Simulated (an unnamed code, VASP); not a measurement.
# Two plane-wave programs on Ag3Au

```xyz
4
Lattice="4.1111 0.0000 0.0000 0.0000 4.1111 0.0000 0.0000 0.0000 4.1111" Properties=species:S:1:pos:R:3 pbc="T T T"
Ag    2.0555    0.0000    2.0555
Ag    0.0000    2.0555    2.0555
Ag    2.0555    2.0555    0.0000
Au    0.0000    0.0000    0.0000
```

Alike in both runs: task relaxation of cell and atoms; functional LDA; k mesh 5 × 5 × 5; no spin polarisation.

```csv
,VASP,unnamed code
version,VASP 6.6.1,unnamed code
potentials or method,"VASP PAW LDA potentials, release 64 (Ag, Au), cutoff 500 eV","plane waves, PAW"
occupations,"methfessel-paxton of order 1, width 0.1 eV",cold
valence electrons in the cell,44,76
```

```tsv
	VASP	unnamed code	unnamed code less VASP
relaxed volume (Å³/atom)	16.27	16.25	-0.018
relaxed length of the cell vector where the two differ most in proportion (Å)	4.022	4.020	-0.0015
```

LDA's correlation is that of Perdew and Zunger in VASP and of Perdew and Wang (1992) in the unnamed code. VASP's potentials hold 44 valence electrons a cell and the unnamed code's 76, so a difference there can come from the potentials and not from the codes.

Neither program's run includes spin-orbit coupling.
